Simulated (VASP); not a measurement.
A run of VASP 6.6.1:

The input INCAR:

```
SYSTEM = MgS
PREC = Accurate
ENCUT = 600
EDIFF = 1E-6
ISMEAR = 0
SIGMA = 0.01
LREAL = .False.
LASPH = .True.
NELM = 120
ALGO = Normal
ISIF = 2
LWAVE = .False.
LCHARG = .False.
GGA = CA
ISYM = 0
NBANDS = 11
GGA_COMPAT = .False.
```

KPOINTS

```
Automatic mesh
0
Gamma
  7 7 7
  0.5 0.5 0.5
```

The input POSCAR:

```
MgS
1.0
    0.0000000000      2.8331200000      2.8331200000
    2.8331200000      0.0000000000      2.8331200000
    2.8331200000      2.8331200000      0.0000000000
Mg S
1 1
Direct
    0.0000000000      0.0000000000      0.0000000000
    0.7500000000      0.7500000000      0.7500000000
```

Potentials or basis: VASP PAW LDA potentials, release 64 (Mg, S).

Launch:

```bash
$ cat potpaw_LDA.64/Mg/POTCAR potpaw_LDA.64/S/POTCAR > POTCAR
$ mpirun -np 1 vasp_std > vasp.out
```

Hardware: 1 thread of Intel Xeon 8481C, on a shared host.

Q: How long does it take, and how much memory?

A: Wall time 4.6 min on 1 thread of Intel Xeon 8481C (shared host), peak memory 0.53 GiB. Counts: scf iterations 12, k points 688.
